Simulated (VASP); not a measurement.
Wanted: the native input for a VASP 6.6.1 run.

| Property | Result |
| --- | --- |
| Task | single point |
| Functional | r2SCAN |
| Potentials or basis | VASP PAW PBE potentials, release 64 (K_sv) |
| Cutoff | 550 eV |
| k mesh | 6 × 6 × 6 |
| Occupations | methfessel-paxton, width 0.1 eV |
| Spin | no spin polarisation |
| Dipole correction | no |
| Further INCAR settings | ALGO = Normal; EDIFF = 1e-06; NBANDS = 10 |

Crystal: K.

```
CELL_PARAMETERS angstrom
-2.67512 2.67512 2.67512
2.67512 -2.67512 2.67512
2.67512 2.67512 -2.67512
ATOMIC_POSITIONS crystal
K 0.00000 0.00000 0.00000
```

These files were run (other wordings do the same):

POSCAR

```
K
1.0
   -2.6751224069      2.6751224069      2.6751224069
    2.6751224069     -2.6751224069      2.6751224069
    2.6751224069      2.6751224069     -2.6751224069
K
1
Direct
    0.0000000000      0.0000000000      0.0000000000
```

INCAR.step1

```
  PREC = Accurate
  ENCUT = 550
  ISMEAR = 1
  SIGMA = 0.1
  LREAL = False
  LASPH = True
  NELM = 120
  NBANDS = 10
  GGA = PE
  ALGO = Normal
  EDIFF = 1E-5
  LWAVE = True
  LCHARG = False
  GGA_COMPAT = False
```

INCAR.step2

```
  PREC = Accurate
  ENCUT = 550
  EDIFF = 1E-6
  ISMEAR = 1
  SIGMA = 0.1
  LREAL = False
  LASPH = True
  NELM = 120
  ALGO = Normal
  ISIF = 2
  LWAVE = False
  LCHARG = True
  METAGGA = R2SCAN
  LMIXTAU = True
  LELF = True
  LVHAR = True
  NBANDS = 10
  ISTART = 1
  GGA_COMPAT = False
```

KPOINTS

```
regular mesh
0
Gamma
  6 6 6
```

Potentials or basis: VASP PAW PBE potentials, release 64 (K_sv).

Launch:

```bash
$ cat potpaw_PBE.64/K_sv/POTCAR > POTCAR
$ cp INCAR.step1 INCAR
$ mpirun -np 1 vasp_std > vasp.out
$ cp INCAR.step2 INCAR
$ mpirun -np 1 vasp_std > vasp.out
```

Results of the run:

```json
{
 "Pressure": "0.0 GPa",
 "Band gap on the k mesh": "zero (an odd number of electrons rules out a gap without spin polarisation)"
}
```

Caveat: the PAW data sets were made with another functional, which shifts forces and pressure a little.

Run time: 56 s on 1 thread of Intel Xeon 8481C, with other jobs on the host, peak memory 0.21 GiB.
